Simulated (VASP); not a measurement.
ZrS2:

```
CELL_PARAMETERS angstrom
3.72755 0.00000 0.00000
-1.86378 3.22815 0.00000
0.00000 0.00000 6.15668
ATOMIC_POSITIONS crystal
Zr 0.00000 0.00000 0.00000
S 0.66667 0.33333 0.76433
S 0.33333 0.66667 0.23567
```

* Program: VASP 6.6.1
* Task: relaxation of shape and atoms at fixed volume
* Functional: r2SCAN
* Potentials or basis: VASP PAW PBE potentials, release 64 (Zr_sv, S)
* Cutoff: 550 eV
* k mesh: 12 × 12 × 6
* Occupations: gaussian, width 0.02 eV
* Spin: no spin polarisation

At the start: pressure -2.6 GPa; volume 24.69 Å³/atom.

**Question.** Where does the relaxation end?

**Answer.** Over 5 steps the energy falls by 5.2 meV/atom; space group P-3m1 (No. 164, to 0.1 Å) before and after.

Step by step:
```csv
step,energy change (eV),largest force (eV/Å),pressure (GPa),volume (Å³)
1,0.0000,0.3379,-2.62,74.08
2,-0.0092,0.1736,-1.77,74.08
3,-0.0134,0.0436,-0.64,74.08
4,-0.0153,0.0220,-0.43,74.08
5,-0.0155,0.0089,-0.32,74.08
```

Final structure:
```
CELL_PARAMETERS angstrom
3.69661 0.00000 0.00000
-1.84831 3.20136 0.00000
0.00000 0.00000 6.26016
ATOMIC_POSITIONS crystal
Zr 0.00000 0.00000 0.00000
S 0.66667 0.33333 0.77077
S 0.33333 0.66667 0.22923
```

Caveat: the PAW data sets were made with another functional, which shifts forces and pressure a little.

The r2SCAN cell relaxation behind this (3 atoms in its input) took 72 min of wall time on one MPI rank of virtual AMD Turin. The command was `mpirun -np 1 vasp_std > vasp.out`. The host was shared, so the time is rough.
